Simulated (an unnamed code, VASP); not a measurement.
## One calculation of Si3S2, two programs

```
Si S
1.0
    -2.52260    2.52260    4.34294
     2.52260   -2.52260    4.34294
     2.52260    2.52260   -4.34294
Si S
3 2
Cartesian
  0.0000 0.0000 2.1379
  0.0000 0.0000 6.5480
  0.0000 0.0000 0.0000
  0.0000 2.5226 0.0000
  2.5226 0.0000 0.0000
```

Alike in both runs: task single point; functional PBE; k mesh 6 × 6 × 6; occupations gaussian, width 0.1 eV; no spin polarisation.

|  | VASP | unnamed code |
| --- | --- | --- |
| version | VASP 6.6.1 | unnamed code |
| potentials or method | VASP PAW PBE potentials, release 64 (Si, S) | scalar-relativistic, plane waves, PAW |
| plane-wave cutoff (eV) | 520 | 420 |
| valence electrons in the cell | 24 | 24 |

VASP gave:

- gap on the k mesh at the Fermi level (eV): none
- pressure (GPa): -1.0
- traceless stress, the component that is largest in VASP (GPa): 14.92
- rms of the force components (eV/Å): 1.302

Q: Estimate the unnamed code's values.

A: gap on the k mesh at the Fermi level (eV): none; pressure (GPa): -0.9; traceless stress, the component that is largest in VASP (GPa): 15.00; rms of the force components (eV/Å): 1.312.

Atom by atom the forces differ by 0.010 eV/Å (rms over components). A gap of «none» marks a metal or a gap that the smearing closes.

How long it took:

- unnamed code: 8.4 s of wall time on 1 thread of an AMD EPYC (Zen 3), started by `dft run input.yaml --threads 1 --pin off --max-ram 2560MiB --backend cpu --events-out ev --progress --plain --runs-dir out`.

Each time is that of a single run on a shared host, so it is rough. A time includes anything else that the run computed. The unnamed code was a development build. These times show the scale of the cost.
